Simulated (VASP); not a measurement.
# InP in VASP: further runs, part 2 of 2

VASP 6.6.1. Earlier steps stand in the parts before.

### Step 3. Single point, PBE+D3(BJ)

This run uses another cell than the first one.

File INCAR:

```
SYSTEM = InP
PREC     = Accurate       ! precision mode
ENCUT    = 400            ! plane-wave cutoff, eV
EDIFF    = 1E-6           ! SCF threshold, eV
ISMEAR   = 0              ! smearing method
SIGMA    = 0.02           ! smearing width, eV
LREAL    = .FALSE.        ! projectors in reciprocal space
LASPH    = .TRUE.         ! aspherical terms in the spheres
NELM     = 120            ! most SCF steps
ALGO     = Normal         ! electronic algorithm
ISIF     = 2              ! what is computed and relaxed
LWAVE    = .FALSE.        ! write WAVECAR
LCHARG   = .FALSE.        ! write CHGCAR
LDIPOL   = .TRUE.       
IDIPOL   = 3            
DIPOL    = 0.5 0.5 0.500
GGA      = PE             ! functional
IVDW     = 12             ! dispersion correction
NBANDS   = 16             ! bands
GGA_COMPAT= .FALSE.      
NELMDL   = -8
```

File KPOINTS:

```
regular mesh
0
G
  9 9 1
  0 0 0
```

File POSCAR:

```
InP
1.0
    4.2780000000      0.0000000000      0.0000000000
   -2.1390000000      3.7048566774      0.0000000000
    0.0000000000      0.0000000000     28.0000000000
In P
1 1
Direct
    0.3333333333      0.6666666667      0.5178571429
    0.6666666667      0.3333333333      0.4821428571
```

Potentials or basis: VASP PAW PBE potentials, release 64 (In_d, P).

Run with:

```console
$ cat potpaw_PBE.64/In_d/POTCAR potpaw_PBE.64/P/POTCAR > POTCAR
$ mpirun -np 1 vasp_std > vasp.out
```

OUTCAR:

```text
SYSTEM = InP
   PREC = Accurate
   ENCUT = 400
   EDIFF = 1E-6
   ISMEAR = 0
   LREAL = .FALSE.
   LASPH = .TRUE.
   NELM = 120
   ISIF = 2
   GGA = PE
   IVDW = 12
   NELMDL = -8
 IVDW          = 12

 ion  position               nearest neighbor table
   1  0.333  0.667  0.518-   2 2.66   2 2.66   2 2.66
   2  0.667  0.333  0.482-   1 2.66   1 2.66   1 2.66

  LATTYP: Found a hexagonal cell.
 ALAT       =     4.2780000000
 C/A-ratio  =     6.5451145395

  Lattice vectors:

 A1 = (   4.2780000000,   0.0000000000,   0.0000000000)
 A2 = (  -2.1390000000,   3.7048566774,   0.0000000000)
 A3 = (   0.0000000000,   0.0000000000,  28.0000000000)

Analysis of symmetry for initial positions (statically):
=====================================================================
 Subroutine PRICEL returns:
 Original cell was already a primitive cell.

 Routine SETGRP: Setting up the symmetry group for a
 hexagonal supercell.

 Subroutine GETGRP returns: Found  6 space group operations
 (whereof  6 operations were pure point group operations)
 out of a pool of 24 trial point group operations.

The static configuration has the point symmetry C_3v.

[... 156 lines left out ...]
 fundamental gap:      0.9428413362
 Fermi energy:        -3.4229665524

 k-point     1 :       0.0000    0.0000    0.0000
  band No.  band energies     occupation
      1     -17.6076      2.00000
      2     -17.5387      2.00000
      3     -17.5387      2.00000
      4     -17.4218      2.00000
      5     -17.4218      2.00000
      6     -13.3016      2.00000
[... 205 lines left out ...]
      3     -17.5488      2.00000
      4     -17.4260      2.00000
      5     -17.3881      2.00000
      6     -12.0354      2.00000
[... 8 lines left out ...]
     15       3.4951      0.00000
     16       3.8114      0.00000

------------------------ aborting loop because EDIFF is reached ----------------------------------------

 vacuum level on the upper side and lower side of the slab       (xc-potential included)        -0.843         0.831

 Edisp (eV)   -0.24510

 E8    (eV) :    -0.1158

  FORCE on cell =-STRESS in cart. coord.  units (eV):
  Direction    XX          YY          ZZ          XY          YZ          ZX
  --------------------------------------------------------------------------------------
  -------------------------------------------------------------------------------------
  Total      -2.29169    -2.29169    -1.56678    -0.00000     0.00000     0.00000
  in kB      -8.27362    -8.27362    -5.65651    -0.00000     0.00000     0.00000
  external pressure =       -7.40 kB  Pullay stress =        0.00 kB

 VOLUME and BASIS-vectors are now :
 -----------------------------------------------------------------------------
  energy-cutoff  :      400.00
  volume of cell :      443.78
      direct lattice vectors                 reciprocal lattice vectors
     4.278000000  0.000000000  0.000000000     0.233754091  0.134957987  0.000000000
    -2.139000000  3.704856677  0.000000000     0.000000000  0.269915974  0.000000000
     0.000000000  0.000000000 28.000000000     0.000000000  0.000000000  0.035714286

 POSITION                                       TOTAL-FORCE (eV/Angst)
 -----------------------------------------------------------------------------------
     -0.00000      2.46990     14.50000        -0.000000      0.000000     -1.554005
      2.13900      1.23495     13.50000         0.000000      0.000000      1.554005
 -----------------------------------------------------------------------------------
    total drift:                                0.000001     -0.000000     -0.000891

  FREE ENERGIE OF THE ION-ELECTRON SYSTEM (eV)
  ---------------------------------------------------
  free  energy   TOTEN  =        -7.4109207669 eV

  energy  without entropy=       -7.4109207669  energy(sigma->0) =       -7.41092077

 vacuum level on the upper side and lower side of the slab         0.229         1.939
```

stdout:

```text
POSCAR found type information on POSCAR InP
 POSCAR found :  2 types and       2 ions
 scaLAPACK will be used
 LDA part: xc-table for (Slater+PW92), standard interpolation
 POSCAR, INCAR and KPOINTS ok, starting setup
 FFT: planning ... GRIDC
 FFT: planning ... GRID_SOFT
 FFT: planning ... GRID
 WAVECAR not read
 entering main loop
```

Run time: 1.9 min. Hardware: 1 thread of Intel Xeon (Emerald Rapids), shared host; peak memory 0.41 GiB.

Results:

```
Free energy                : -7.4109 eV
Largest force              : 1.554 eV/Å
Band gap on the k mesh     : 0.94 eV (least direct gap 1.09 eV)
Dispersion energy per atom : -0.123 eV
```

Forces in eV/Å, atoms in the order of the input:
```
In   0.000  0.000 -1.554
P    0.000  0.000  1.554
```

Levels at points of the mesh, in eV from the valence-band top:
```csv
k point,band 5,band 6,band 7,band 8,band 9,band 10,band 11,band 12,band 13,band 14
"(0.00, 0.00, 0.00)",-13.89,-9.77,-3.01,0.00,0.00,1.09,2.37,3.83,4.32,4.89
```

Caveat: spin-orbit coupling is left out, which moves the levels of the heavy elements.

### Step 4. Single point, PBE+D3(BJ)

This run uses another cell than the first one.

File INCAR:

```
PREC     = Accurate       # precision mode
ENCUT    = 400            # plane-wave cutoff, eV
EDIFF    = 1E-6           # SCF threshold, eV
ISMEAR   = 0              # smearing method
SIGMA    = 0.02           # smearing width, eV
LREAL    = F              # projectors in reciprocal space
LASPH    = T              # aspherical terms in the spheres
NELM     = 120            # most SCF steps
ALGO     = Normal         # electronic algorithm
ISIF     = 2              # what is computed and relaxed
LWAVE    = F              # write WAVECAR
LCHARG   = F              # write CHGCAR
LDIPOL   = T            
IDIPOL   = 3            
DIPOL    = 0.5 0.5 0.500
GGA      = PE             # functional
IVDW     = 12             # dispersion correction
NBANDS   = 16             # bands
GGA_COMPAT= F            
NELMDL   = -8
```

File KPOINTS:

```
regular mesh
0
Gamma
  9 9 1
```

File POSCAR:

```
InP
1.0
    4.1430000000      0.0000000000      0.0000000000
   -2.0715000000      3.5879432479      0.0000000000
    0.0000000000      0.0000000000     28.0000000000
In P
1 1
Direct
    0.3333333333      0.6666666667      0.5101964286
    0.6666666667      0.3333333333      0.4898035714
```

Run with:

```console
$ cat potpaw_PBE.64/In_d/POTCAR potpaw_PBE.64/P/POTCAR > POTCAR
$ mpirun -np 1 vasp_std > vasp.out
```

It took 4.1 min on 1 thread of Intel Xeon (Emerald Rapids), shared host; peak memory 0.4 GiB.

The run converged. Its results:

| Item | Value |
| --- | --- |
| Free energy | -7.7892 eV |
| Largest force | 0.025 eV/Å |
| Band gap on the k mesh | 1.49 eV |
| Dispersion energy per atom | -0.134 eV |

Forces on the atoms (eV/Å):
```
In   0.000  0.000 -0.025
P    0.000  0.000  0.025
```

Levels at points of the mesh, in eV from the valence-band top:
```csv
k point,band 7,band 8,band 9,band 10,band 11,band 12
"(0.00, 0.00, 0.00)",-2.10,0.00,0.00,1.49,3.44,4.69
```

Caveat: spin-orbit coupling is left out, which moves the levels of the heavy elements.

### Step 5. The runs side by side

```csv
cell,gap on the mesh (eV),largest force (eV/Å)
"a = 4.075, b = 4.075, c = 28.000 Å, angles 90.0, 90.0, 120.0°, 2 atoms, atomic positions A",1.36,0.20
"a = 4.278, b = 4.278, c = 28.000 Å, angles 90.0, 90.0, 120.0°, 2 atoms, atomic positions B",0.94,1.55
"a = 4.143, b = 4.143, c = 28.000 Å, angles 90.0, 90.0, 120.0°, 2 atoms, atomic positions C",1.49,0.03
```

Alike in all rows: task single point; level PBE+D3(BJ); potentials or basis VASP PAW PBE potentials, release 64 (In_d, P); no spin polarisation; k mesh 9 × 9 × 1; cutoff (eV) 400; smearing gaussian 0.02 eV.

Caveats: spin-orbit coupling is left out, which moves the levels of the heavy elements.

Total energies depend on the potentials used, so only differences within one code and one set of settings carry meaning.
